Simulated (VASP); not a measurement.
# BiRu (rocksalt type) (Fm-3m) in VASP: a series of runs

The runs below take BiRu (rocksalt type) through single point, with LDA.

Everything below comes from runs of VASP 6.6.1. Logs are shortened: lines on timing, memory, paths and dates and some standing lists are left out, and cuts for length are marked.

## 1. The cell of the first run

It takes space group Fm-3m (No. 225, cubic). Conventional cell: a = 4.576 Å, b = 4.576 Å, c = 4.576 Å, α = 90.00°, β = 90.00°, γ = 90.00°. Within 3.0 Å of Ru (site symmetry m-3m) lie 6 Bi at 2.29 Å. Bi (site symmetry m-3m) has 6 Ru at 2.29 Å within 3.0 Å.

## 2. Single point, LDA

File INCAR:

```
PREC = Accurate
ENCUT = 500
EDIFF = 1E-6
ISMEAR = -4
SIGMA = 0.1
LREAL = False
LASPH = True
NELM = 120
ALGO = Normal
ISIF = 2
LWAVE = False
LCHARG = True
GGA = CA
LELF = True
LVHAR = True
NBANDS = 22
GGA_COMPAT = False
```

File KPOINTS:

```
Automatic mesh
0
Gamma
  13 13 13
```

File POSCAR:

```
BiRu
1.0
    0.0000000000      2.2878462473      2.2878462473
    2.2878462473      0.0000000000      2.2878462473
    2.2878462473      2.2878462473      0.0000000000
Ru Bi
1 1
Direct
    0.0000000000      0.0000000000      0.0000000000
    0.5000000000      0.5000000000      0.5000000000
```

Potentials or basis: VASP PAW LDA potentials, release 64 (Ru_pv, Bi_d).

Command:

```console
cat potpaw_LDA.64/Ru_pv/POTCAR potpaw_LDA.64/Bi_d/POTCAR > POTCAR
mpirun -np 1 vasp_std > vasp.out
```

OUTCAR:

```text
PREC = Accurate
   ENCUT = 500
   EDIFF = 1E-6
   ISMEAR = -4
   LREAL = False
   LASPH = True
   NELM = 120
   ISIF = 2
   GGA = CA

 ion  position               nearest neighbor table
   1  0.000  0.000  0.000-   2 2.29   2 2.29   2 2.29   2 2.29   2 2.29   2 2.29
   2  0.500  0.500  0.500-   1 2.29   1 2.29   1 2.29   1 2.29   1 2.29   1 2.29

  LATTYP: Found a face centered cubic cell.
 ALAT       =     4.5756924946

  Lattice vectors:

 A1 = (   0.0000000000,   2.2878462473,   2.2878462473)
 A2 = (   2.2878462473,   0.0000000000,   2.2878462473)
 A3 = (   2.2878462473,   2.2878462473,   0.0000000000)

Analysis of symmetry for initial positions (statically):
=====================================================================
 Subroutine PRICEL returns:
 Original cell was already a primitive cell.

 Routine SETGRP: Setting up the symmetry group for a
 face centered cubic supercell.

 Subroutine GETGRP returns: Found 48 space group operations
 (whereof 48 operations were pure point group operations)
 out of a pool of 48 trial point group operations.

The static configuration has the point symmetry O_h .

Analysis of symmetry for dynamics (positions and initial velocities):
=====================================================================
 Subroutine PRICEL returns:
 Original cell was already a primitive cell.

 Routine SETGRP: Setting up the symmetry group for a
 face centered cubic supercell.

 Subroutine GETGRP returns: Found 48 space group operations
 (whereof 48 operations were pure point group operations)
 out of a pool of 48 trial point group operations.

The dynamic configuration has the point symmetry O_h .

 Subroutine INISYM returns: Found 48 space group operations
 (whereof 48 operations are pure point group operations),
 and found     1 'primitive' translations

----------------------------------------------------------------------------------------

                                     Primitive cell

  volume of cell :      23.9503

  direct lattice vectors                    reciprocal lattice vectors
     0.000000000  2.287846247  2.287846247    -0.218546155  0.218546155  0.218546155
     2.287846247  0.000000000  2.287846247     0.218546155 -0.218546155  0.218546155
     2.287846247  2.287846247  0.000000000     0.218546155  0.218546155 -0.218546155

  length of vectors
     3.235503192  3.235503192  3.235503192     0.378533044  0.378533044  0.378533044

  position of ions in fractional coordinates (direct lattice)
     0.000000000  0.000000000  0.000000000
     0.500000000  0.500000000  0.500000000

  ion indices of the primitive-cell ions
   primitive index   ion index
                 1           1
                 2           2

----------------------------------------------------------------------------------------

 KPOINTS: Automatic mesh

Automatic generation of k-mesh.
 Grid dimensions read from file:
 generate k-points for:   13   13   13

 Generating k-lattice:

  Cartesian coordinates                     Fractional coordinates (reciprocal lattice)
    -0.016811243  0.016811243  0.016811243     0.076923077  0.000000000  0.000000000
     0.016811243 -0.016811243  0.016811243     0.000000000  0.076923077  0.000000000
     0.016811243  0.016811243 -0.016811243     0.000000000  0.000000000  0.076923077

  Length of vectors
     0.029117926  0.029117926  0.029117926

  Shift w.r.t. Gamma in fractional coordinates (k-lattice)
     0.000000000  0.000000000  0.000000000

 TETIRR: Found    322 inequivalent tetrahedra from    13182

 Subroutine IBZKPT returns following result:
 ===========================================

 Found     84 irreducible k-points:

 Following reciprocal coordinates:
            Coordinates               Weight
  0.000000  0.000000  0.000000      1.000000
  0.076923  0.000000  0.000000      8.000000
  0.153846  0.000000  0.000000      8.000000
  0.230769  0.000000  0.000000      8.000000
  0.307692  0.000000  0.000000      8.000000
  0.384615  0.000000  0.000000      8.000000
[... 16 lines left out ...]
  0.384615  0.153846  0.000000     24.000000
  0.461538  0.153846  0.000000     24.000000
 [... further k-points ...]
   k-points           NKPTS =     84   k-points in BZ     NKDIM =     84   number of bands    NBANDS=     22
   number of dos      NEDOS =    301   number of ions     NIONS =      2
   total plane-waves  NPLWV =  13824
   dimension x,y,z NGX =    24 NGY =   24 NGZ =   24
   dimension x,y,z NGXF=    48 NGYF=   48 NGZF=   48
   ions per type =               1   1
   NGX,Y,Z   is equivalent  to a cutoff of  12.33, 12.33, 12.33 a.u.
   NGXF,Y,Z  is equivalent  to a cutoff of  24.66, 24.66, 24.66 a.u.
 SYSTEM =  unknown system
   PREC   = accura    normal or accurate (medium, high low for compatibility)
   ISTART =      0    job   : 0-new  1-cont  2-samecut
   ICHARG =      2    charge: 1-file 2-atom 10-const
   ISPIN  =      1    spin polarized calculation?
   LNONCOLLINEAR =      F non collinear calculations
   LSORBIT =      F    spin-orbit coupling
   LASPH  =      T    aspherical Exc in radial PAW
   ENCUT  =  500.0 eV  36.75 Ry    6.06 a.u.   5.90  5.90  5.90*2*pi/ulx,y,z
   NELM   =    120;   NELMIN=  2; NELMDL= -5     # of ELM steps
   EDIFF  = 0.1E-05   stopping-criterion for ELM
   LREAL  =      F    real-space projection
   EDIFFG = 0.1E-04   stopping-criterion for IOM
   NSW    =      0    number of steps for IOM
   IBRION =     -1    ionic relax: 0-MD 1-quasi-New 2-CG
   NFREE  =      0    steps in history (QN), initial steepest desc. (CG)
   ISIF   =      2    stress and relaxation
   ISYM   =      2    0-nonsym 1-usesym 2-fastsym
   POTIM  = 0.5000    time-step for ionic-motion
   TEBEG  =    0.0;   TEEND  =   0.0 temperature during run
   PSTRESS=    0.0 pullay stress
   NELECT =      29.0000    total number of electrons
   NUPDOWN=      -1.0000    fix difference up-down
   EMIN   =  10.00;   EMAX   =-10.00  energy-range for DOS
   EFERMI =   0.00;   METHOD = LEGACY
   ISMEAR =    -4;   SIGMA  =   0.10  broadening in eV -4-tet -1-fermi 0-gaus
   EFERMI_NEDOS =   21; number of points for ismear=-14 and -15
   IALGO  =     38    algorithm
   IMIX   =      4    mixing-type and parameters
     AMIX     =   0.40;   BMIX     =  1.00
     AMIX_MAG =   1.60;   BMIX_MAG =  1.00
  volume/ion in A,a.u.               =      11.98        80.81
  Fermi-wavevector in a.u.,A,eV,Ry     =   1.744900  3.297384 41.425355  3.044678
  Thomas-Fermi vector in A             =   2.816691
   LORBIT       =      0    0 simple, 1 ext, 2 COOP (PROOUT), +10 PAW based schemes
   GGA     = CA    functional components
   LHFCALC =     F    Hartree Fock is set to
   AEXX    =    0.0000 exact exchange contribution
   IVDW    =     0    specifies the selected vdW correction
   LEPSILON=     F    determine dielectric tensor
   LRPA    =     F    only Hartree local field effects (RPA)
 non-spin polarized calculation
 Fermi weights with tetrahedron method witout Bloechl corrections
  energy-cutoff  :      500.00
  volume of cell :       23.95
 maximum number of plane-waves:       620
   NGX = 11   NGY = 11   NGZ = 11

 number of electron      28.9999993 magnetization

 Free energy of the ion-electron system (eV)
  ---------------------------------------------------
  ext. energy  EPLUGINS =         0.00000000
  ---------------------------------------------------
  free energy    TOTEN  =        -5.89068643 eV

  energy without entropy =       -5.89068643  energy(sigma->0) =       -5.89068643

 E-fermi :  20.8957     XC(G=0): -15.3694

 val. band max:       20.8743744932   @ k =  -0.3077   0.2308   0.0769
 cond. band min:      20.8120184437   @ k =  -0.4615   0.4615   0.0000
 fundamental gap:     -0.0623560495
 Fermi energy:        20.8956758555

 k-point     1 :       0.0000    0.0000    0.0000
  band No.  band energies     occupation
      1     -22.2024      2.00000
      2     -22.2024      2.00000
      3     -22.2024      2.00000
      4      -4.5734      2.00000
      5      -4.5734      2.00000
      6      -4.2002      2.00000
[... 14 lines left out ...]
     21      35.0808      0.00000
     22      35.0808      0.00000

 k-point     2 :       0.0769    0.0000    0.0000
  band No.  band energies     occupation
      1     -22.2219      2.00000
      2     -22.2106      2.00000
      3     -22.2106      2.00000
      4      -4.5325      2.00000
      5      -4.5325      2.00000
      6      -4.1898      2.00000
[... 14 lines left out ...]
     21      34.8359      0.00000
     22      34.8359      0.00000

 k-point     3 :       0.1538    0.0000    0.0000
  band No.  band energies     occupation
      1     -22.2758      2.00000
      2     -22.2335      2.00000
      3     -22.2335      2.00000
      4      -4.4186      2.00000
      5      -4.4186      2.00000
      6      -4.1603      2.00000
[... 14 lines left out ...]
     21      34.1324      0.00000
     22      34.1324      0.00000

 k-point     4 :       0.2308    0.0000    0.0000
  band No.  band energies     occupation
      1     -22.3509      2.00000
      2     -22.2656      2.00000
      3     -22.2656      2.00000
      4      -4.2588      2.00000
      5      -4.2588      2.00000
      6      -4.1171      2.00000
[... 14 lines left out ...]
     21      33.1429      0.00000
     22      33.1429      0.00000

 k-point     5 :       0.3077    0.0000    0.0000
  band No.  band energies     occupation
      1     -22.4293      2.00000
      2     -22.2993      2.00000
      3     -22.2993      2.00000
      4      -4.0977      2.00000
      5      -4.0977      2.00000
      6      -4.0687      2.00000
[... 417 lines left out ...]
 k-point    22 :       0.3077    0.1538    0.0000
  band No.  band energies     occupation
      1     -22.4144      2.00000
      2     -22.2800      2.00000
      3     -22.2667      2.00000
      4      -4.3388      2.00000
      5      -4.2397      2.00000
      6      -4.0631      2.00000
[... 14 lines left out ...]
     21      33.8807      0.00000
     22      34.1491      0.00000

 k-point    23 :       0.3846    0.1538    0.0000
  band No.  band energies     occupation
      1     -22.4548      2.00000
      2     -22.3185      2.00000
      3     -22.2966      2.00000
      4      -4.1810      2.00000
      5      -4.1748      2.00000
      6      -3.9784      2.00000
[... 14 lines left out ...]
     21      33.8109      0.00000
     22      33.8370      0.00000

 k-point    24 :       0.4615    0.1538    0.0000
  band No.  band energies     occupation
      1     -22.4842      2.00000
      2     -22.3460      2.00000
      3     -22.3235      2.00000
      4      -4.0952      2.00000
      5      -4.0266      2.00000
      6      -3.9461      2.00000
[... 14 lines left out ...]
     21      33.9552      0.00000
     22      35.0540      0.00000

 [... further k-points ...]

------------------------ aborting loop because EDIFF is reached ----------------------------------------

  FORCE on cell =-STRESS in cart. coord.  units (eV):
  Direction    XX          YY          ZZ          XY          YZ          ZX
  --------------------------------------------------------------------------------------
  -------------------------------------------------------------------------------------
  Total       38.4816606     38.4816606     38.4816606     -0.0000000      0.0000000     -0.0000000
  in kB     2574.2687664   2574.2687664   2574.2687664     -0.0000000      0.0000000     -0.0000000
  external PRESSURE =    2574.2687664 kB  Pullay stress =       0.0000000 kB

 VOLUME and BASIS-vectors are now :
 -----------------------------------------------------------------------------
  energy-cutoff  :      500.00
  volume of cell :       23.95
      direct lattice vectors                 reciprocal lattice vectors
     0.000000000  2.287846247  2.287846247    -0.218546155  0.218546155  0.218546155
     2.287846247  0.000000000  2.287846247     0.218546155 -0.218546155  0.218546155
     2.287846247  2.287846247  0.000000000     0.218546155  0.218546155 -0.218546155

 POSITION                                       TOTAL-FORCE (eV/Angst)
 -----------------------------------------------------------------------------------
      0.00000      0.00000      0.00000        -0.000000     -0.000000      0.000000
      2.28785      2.28785      2.28785         0.000000      0.000000     -0.000000
 -----------------------------------------------------------------------------------
    total drift:                                0.000000     -0.000000     -0.000000

  FREE ENERGIE OF THE ION-ELECTRON SYSTEM (eV)
  ---------------------------------------------------
  free  energy   TOTEN  =        -5.8906864341 eV

  energy  without entropy=       -5.8906864341  energy(sigma->0) =       -5.89068643
```

Wall time 20 s (1 thread of Intel Xeon (Emerald Rapids), shared host); peak memory 0.16 GiB.

What came out:

```yaml
Free_energy: -5.8907 eV
Pressure: 257.4 GPa
Band_gap_on_the_k_mesh: zero (an odd number of electrons rules out a gap without spin polarisation)
```

Caveat: the cell stands under pressure; spin-orbit coupling is left out, which moves the levels of the heavy elements; tetrahedron occupations give inexact forces and stress in metals.

## 3. Single point, LDA, collinear spin, ferromagnetic start

This run uses another cell than the first one, of 13.97 Å³/atom.

File INCAR:

```
SYSTEM = BiRu
  PREC = Accurate
  ENCUT = 500
  EDIFF = 1E-6
  ISMEAR = 1
  SIGMA = 0.1
  LREAL = .False.
  LASPH = .True.
  NELM = 200
  ALGO = Normal
  ISIF = 2
  LWAVE = .False.
  LCHARG = .False.
  ISPIN = 2
  MAGMOM = 1 1
  LORBIT = 11
  LMAXMIX = 4
  NBANDS = 26
  GGA_COMPAT = .False.
```

File KPOINTS:

```
regular mesh
0
Gamma
  13 13 13
  0 0 0
```

File POSCAR:

```
BiRu
1.0
    0.0000000000      2.4084766004      2.4084766004
    2.4084766004      0.0000000000      2.4084766004
    2.4084766004      2.4084766004      0.0000000000
Ru Bi
1 1
Direct
    0.0000000000      0.0000000000      0.0000000000
    0.5000000000      0.5000000000      0.5000000000
```

Potentials or basis: VASP PAW LDA potentials, release 64 (Ru_pv, Bi_d).

Command:

```console
cat potpaw_LDA.64/Ru_pv/POTCAR potpaw_LDA.64/Bi_d/POTCAR > POTCAR
mpirun -np 1 vasp_std > vasp.out
```

Wall time 2.2 min (1 thread of Intel Xeon 8481C, shared host); peak memory 0.21 GiB.

It converged, with:

```
Free energy                                           : -10.4935 eV
Pressure                                              : 123.4 GPa
Net moment                                            : 0.00 μB per cell
Valence electrons inside the program's atomic spheres : Ru 13.62; Bi 13.58
```

Levels at points of the mesh, in eV from the Fermi level:
Spin up:
```csv
k point,band 11,band 12,band 13,band 14,band 15,band 16,band 17,band 18
"(0.00, 0.00, 0.00)",-3.05,-3.05,-1.88,-1.88,3.47,3.47,3.47,5.58
```
Spin down:
```
           k point  band 10  band 11  band 12  band 13  band 14  band 15  band 16  band 17  band 18  band 19
(0.00, 0.00, 0.00)    -3.06    -3.06    -3.06    -1.88    -1.88     3.47     3.47     3.47     5.58    11.17
```

Caveat: the cell stands under pressure; spin-orbit coupling is left out, which moves the levels of the heavy elements.

## 4. Single point, LDA (19.96 Å³/atom)

This run uses another cell than the first one, of 19.96 Å³/atom.

File INCAR:

```
ALGO = Normal
EDIFF = 1E-6
ENCUT = 500
GGA_COMPAT = F
ISIF = 2
ISMEAR = -1
LASPH = T
LCHARG = F
LREAL = F
LWAVE = F
NBANDS = 22
NELM = 120
PREC = Accurate
SIGMA = 0.08
```

File KPOINTS:

```
k-points
0
Gamma
  13 13 13
```

File POSCAR:

```
BiRu
1.0
    0.0000000000      2.7125416663      2.7125416663
    2.7125416663      0.0000000000      2.7125416663
    2.7125416663      2.7125416663      0.0000000000
Ru Bi
1 1
Direct
    0.0000000000      0.0000000000      0.0000000000
    0.5000000000      0.5000000000      0.5000000000
```

Command:

```console
cat potpaw_LDA.64/Ru_pv/POTCAR potpaw_LDA.64/Bi_d/POTCAR > POTCAR
mpirun -np 1 vasp_std > vasp.out
```

Wall time 73 s (1 thread of Intel Xeon 8481C, shared host); peak memory 0.19 GiB.

The run converged. Its results:

```yaml
Free_energy: -13.7806 eV
Pressure: 0.4 GPa
Band_gap_on_the_k_mesh: zero (an odd number of electrons rules out a gap without spin polarisation)
```

Levels at points of the mesh, in eV from the Fermi level:
| k point | band 10 | band 11 | band 12 | band 13 | band 14 | band 15 | band 16 | band 17 | band 18 | band 19 |
| --- | --- | --- | --- | --- | --- | --- | --- | --- | --- | --- |
| (0.00, 0.00, 0.00) | -1.68 | -1.68 | -1.68 | -1.32 | -1.32 | 2.21 | 2.21 | 2.21 | 6.02 | 7.35 |

Caveat: spin-orbit coupling is left out, which moves the levels of the heavy elements.

## 5. Overview

| spin | cell | smearing | gap on the mesh (eV) | pressure (GPa) |
| --- | --- | --- | --- | --- |
| off | a = 3.236 Å, angles 60.0°, 2 atoms | tetrahedron | none | 257.4 |
| collinear, ferromagnetic start | a = 3.406 Å, angles 60.0°, 2 atoms | methfessel-paxton 0.1 eV | none | 123.4 |
| off | a = 3.836 Å, angles 60.0°, 2 atoms | fermi-dirac 0.08 eV | none | 0.4 |

Alike in all rows: task single point; level LDA; potentials or basis VASP PAW LDA potentials, release 64 (Ru_pv, Bi_d); k mesh 13 × 13 × 13; cutoff (eV) 500.

Caveats: spin-orbit coupling is left out, which moves the levels of the heavy elements; the cell stands under pressure (at least some runs); tetrahedron occupations give inexact forces and stress in metals (at least some runs).

Total energies depend on the potentials used, so only differences within one code and one set of settings carry meaning.

The gap in the log of VASP goes by the Fermi energy; the results here count the filled bands.